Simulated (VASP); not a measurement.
Here is a VASP 6.6.1 calculation.

Contents of INCAR:

```
ALGO = Normal
EDIFF = 1E-6
ENCUT = 500
GGA = PE
GGA_COMPAT = F
ISIF = 2
ISMEAR = 0
LASPH = T
LCHARG = T
LELF = T
LREAL = F
LVHAR = T
LWAVE = F
NBANDS = 28
NELM = 120
PREC = Accurate
SIGMA = 0.2
```

The input KPOINTS:

```
k-points
0
Gamma
  3 3 3
```

The input POSCAR:

```
Sb5S2
1.0
   -2.5662517650      5.1159859143      4.6123106757
    2.5662517650     -5.1159859143      4.6123106757
    2.5662517650      5.1159859143     -4.6123106757
Sb S
5 2
Direct
    0.6697196648      0.6697196648      0.0000000000
    0.3302803352      0.3302803352      0.0000000000
    0.2593696998      0.5000000000      0.7593696998
    0.7406303002      0.5000000000      0.2406303002
    0.0000000000      0.0000000000      0.0000000000
    0.0000000000      0.5000000000      0.5000000000
    0.5000000000      0.0000000000      0.5000000000
```

Potentials or basis: VASP PAW PBE potentials, release 64 (Sb, S).

The run is started by

```bash
$ cat potpaw_PBE.64/Sb/POTCAR potpaw_PBE.64/S/POTCAR > POTCAR
$ mpirun -np 1 vasp_std > vasp.out
```

(1) Estimate the band gap on the k mesh.

(2) Predict the pressure.

(3) Predict the largest force.

Results:

(1) zero (an odd number of electrons rules out a gap without spin polarisation).

(2) 0.1 GPa.

(3) 0.010 eV/Å.

Caveat: the k points lie up to 0.46 Å⁻¹ apart, too coarse for converged energies and pressures of a metal; spin-orbit coupling is left out, which moves the levels of the heavy elements; an odd number of electrons without spin polarisation forces a metal; a magnetic or distorted state may lie lower.

The PBE single point behind this (7 atoms in its input) needed 86 s (wall time) on one MPI rank of Intel Xeon (Emerald Rapids). The host was shared with other jobs, which can slow a run.
